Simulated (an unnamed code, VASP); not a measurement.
# Two plane-wave programs on TaS2

```xyz
3
Lattice="3.2678 0.0000 0.0000 -1.6339 2.8300 0.0000 0.0000 0.0000 24.6800" Properties=species:S:1:pos:R:3 pbc="T T T"
S     0.0000    0.0000   13.8626
S     0.0000    0.0000   16.9938
Ta    0.0000    1.8867   15.4228
```

Alike in both runs: task single point; functional PBEsol; k mesh 12 × 12 × 1; occupations gaussian, width 0.04 eV; no spin polarisation.

|  | VASP | unnamed code |
| --- | --- | --- |
| version | VASP 6.6.1 | unnamed code |
| potentials or method | VASP PAW PBE potentials, release 64 (S, Ta_pv), cutoff 400 eV | scalar-relativistic, plane waves, PAW |
| valence electrons in the cell | 23 | 25 |

|  | VASP | unnamed code | unnamed code less VASP |
| --- | --- | --- | --- |
| gap on the k mesh at the Fermi level (eV) | none | none | - |
| rms of the force components (eV/Å) | 0.059 | 0.056 | -0.0035 |

VASP's potentials were made for PBE, not for PBEsol, and the unnamed code warns of the same on its side. A gap of «none» marks a metal or a gap that the smearing closes. VASP's potentials hold 23 valence electrons a cell and the unnamed code's 25, so a difference there can come from the potentials and not from the codes.

Neither program's run includes spin-orbit coupling.

Run times:

- unnamed code: 7 s of wall time on 2 threads of an AMD EPYC 7R43 (Zen 3), started by `dft run input.yaml --threads 2 --pin off --max-ram 5120MiB --backend cpu --events-out ev --progress --plain --runs-dir out`.

Each run was timed once on a shared host, so it is rough. A run may also have computed things that aren't shown. The unnamed code was a development build.
